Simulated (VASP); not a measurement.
MgCdS, 3 atoms in the cell. Symmetry: P4/mmm, No. 123, tetragonal system. The conventional cell has a = 4.519 Å, b = 4.519 Å, c = 4.556 Å, α = 90.00°, β = 90.00°, γ = 90.00°. Within 3.0 Å of Mg (site symmetry 4/mmm) lie 2 S at 2.28 Å. Cd (site symmetry 4/mmm) has 4 Mg at 3.20 Å and 8 S at 3.92 Å within 4.2 Å. Within 3.0 Å of S (site symmetry 4/mmm) lie 2 Mg at 2.28 Å. The cell was generated, and may not be a known phase.

- Program: VASP 6.6.1
- Task: single point
- Functional: PBE
- Potentials or basis: VASP PAW PBE potentials, release 64 (Mg, Cd, S)
- Cutoff: 600 eV
- k mesh: 6 × 6 × 4
- Occupations: gaussian, width 0.1 eV
- Spin: no spin polarisation
- Dipole correction: no
- Further INCAR settings: ALGO = Normal; EDIFF = 1e-06; NBANDS = 17

Potentials or basis: VASP PAW PBE potentials, release 64 (Mg, Cd, S).

Command:

```bash
$ cat potpaw_PBE.64/Mg/POTCAR potpaw_PBE.64/Cd/POTCAR potpaw_PBE.64/S/POTCAR > POTCAR
$ mpirun -np 1 vasp_std > vasp.out
```

Hardware: 1 thread of Intel Xeon 8259CL, with other jobs on the host.

Problem. Estimate the wall time of this run.

Solution. Wall time 58 s on 1 thread of Intel Xeon 8259CL (shared host), peak memory 0.24 GiB. Counts: scf iterations 14, k points 30.
